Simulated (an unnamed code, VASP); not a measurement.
AlAs: VASP beside the unnamed code

```xyz
2
Lattice="0.0000 2.8400 2.8400 2.8400 0.0000 2.8400 2.8400 2.8400 0.0000" Properties=species:S:1:pos:R:3 pbc="T T T"
Al    0.0000    0.0000    0.0000
As    1.4200    1.4200    1.4200
```

Alike in both runs: task single point; functional LDA; k mesh 6 × 6 × 6; occupations gaussian, width 0.1 eV; no spin polarisation.

|  | VASP | unnamed code |
| --- | --- | --- |
| version | VASP 6.6.1 | unnamed code |
| potentials or method | VASP PAW LDA potentials, release 64 (Al, As), cutoff 500 eV | scalar-relativistic, plane waves, PAW |
| valence electrons in the cell | 8 | 18 |

|  | VASP | unnamed code | unnamed code less VASP |
| --- | --- | --- | --- |
| gap on the k mesh at the Fermi level (eV) | 1.35 | 1.36 | +0.013 |
| least direct gap on the mesh (eV) | 1.80 | 1.77 | -0.033 |
| pressure (GPa) | -1.6 | -1.9 | -0.32 |

LDA's correlation is that of Perdew and Zunger in VASP and of Perdew and Wang (1992) in the unnamed code. VASP's potentials hold 8 valence electrons a cell and the unnamed code's 18, so a difference there can come from the potentials and not from the codes.

Cost of the runs:

- unnamed code: 0.45 s of wall time on 4 threads of an Intel Xeon Platinum 8488C (Sapphire Rapids), started by `dft run input.yaml --threads 4 --pin off --max-ram 11264MiB --backend cpu --events-out ev --progress --plain --runs-dir out`.

Each time is that of a single run on a shared host, so it is rough. A run may also have computed things that aren't shown. The unnamed code was a development build.
